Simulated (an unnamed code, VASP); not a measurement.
Ga2Te2O: VASP beside the unnamed code

INCAR

```
SYSTEM = Ga2Te2O
PREC     = Accurate       ! precision mode
ENCUT    = 600            ! plane-wave cutoff, eV
EDIFF    = 1E-7           ! SCF threshold, eV
ISMEAR   = 0              ! smearing method
SIGMA    = 0.1            ! smearing width, eV
LREAL    = .FALSE.        ! projectors in reciprocal space
LASPH    = .TRUE.         ! aspherical terms in the spheres
NELM     = 60             ! most SCF steps
ALGO     = Normal         ! electronic algorithm
ISIF     = 3              ! what is computed and relaxed
LWAVE    = .FALSE.        ! write WAVECAR
LCHARG   = .FALSE.        ! write CHGCAR
GGA      = PE             ! functional
IBRION   = 2              ! ionic algorithm
NSW      = 90             ! ionic steps
EDIFFG   = -0.04          ! ionic threshold
```

KPOINTS

```
regular mesh
0
G
  6 6 4
  0 0 0
```

POSCAR

```
Ga2Te2O
1.0
    4.8715465658      0.0000000000      0.0000000000
   -2.4357732829      4.2188830817      0.0000000000
    0.0000000000      0.0000000000      7.2073852232
Ga Te O
2 2 1
Direct
    0.3333333333      0.6666666667      0.5000000000
    0.6666666667      0.3333333333      0.5000000000
    0.0000000000      0.0000000000      0.2824531985
    0.0000000000      0.0000000000      0.7175468015
    0.0000000000      0.0000000000      0.0000000000
```

Input for the unnamed code:

```yaml
crystal:
  lattice:
    - [4.8715465658, 0.0, 0.0]
    - [-2.4357732829, 4.2188830817, 0.0]
    - [0.0, 0.0, 7.2073852232]
  atoms:
    - { symbol: Ga, position: [0.3333333333, 0.6666666667, 0.5] }
    - { symbol: Ga, position: [0.6666666667, 0.3333333333, 0.5] }
    - { symbol: Te, position: [0.0, 0.0, 0.2824531985] }
    - { symbol: Te, position: [0.0, 0.0, 0.7175468015] }
    - { symbol: O, position: [0.0, 0.0, 0.0] }
basis:
  ecutwfc: 420
kpoints:
  mp_grid: { grid: [6, 6, 4] }
hamiltonian:
  xc: pbe
scf:
  occupations: { method: gaussian, width: 0.1 }
  lower_state_search: "off"
output:
  forces: true
  stress: true
  eigenvalues: true
relax:
  adjacent_minimum: "off"
  f_tol: 0.04
  max_steps: 70
  cell: { stress_tol: 0.4 }
```

Alike in both runs: task relaxation of cell and atoms; functional PBE; k mesh 6 × 6 × 4; occupations gaussian, width 0.1 eV; no spin polarisation.

|  | VASP | unnamed code |
| --- | --- | --- |
| version | VASP 6.6.1 | unnamed code |
| potentials or method | VASP PAW PBE potentials, release 64 (Ga_d, Te, O) | scalar-relativistic, plane waves, PAW |
| plane-wave cutoff (eV) | 600 | 420 |
| valence electrons in the cell | 44 | 64 |

```tsv
	VASP	unnamed code	unnamed code less VASP
gap on the k mesh at the Fermi level, each at its own relaxed structure (eV)	none	none	-
relaxed volume (Å³/atom)	29.05	29.40	+0.350
relaxed length of the cell vector where the two differ most in proportion (Å)	4.755	4.777	+0.0213
```

A gap of «none» marks a metal or a gap that the smearing closes. VASP's potentials hold 44 valence electrons a cell and the unnamed code's 64, so a difference there can come from the potentials and not from the codes.

Neither program's run includes spin-orbit coupling.

Time and hardware:

|  | VASP | unnamed code |
| --- | --- | --- |
| wall time | not given | 51 s |
| run on | 1 core | 1 thread |
| processor | virtual AMD Turin | Arm Neoverse V1 |
| launch command | `mpirun -np 1 vasp_std > vasp.out` | `dft run input.yaml --threads 1 --pin off --max-ram 2560MiB --backend cpu --events-out ev --progress --plain --runs-dir out` |

Each run was timed once on a shared host, so it is rough. The unnamed code's time covers its whole relaxation, of 6 steps. The unnamed code was a development build.
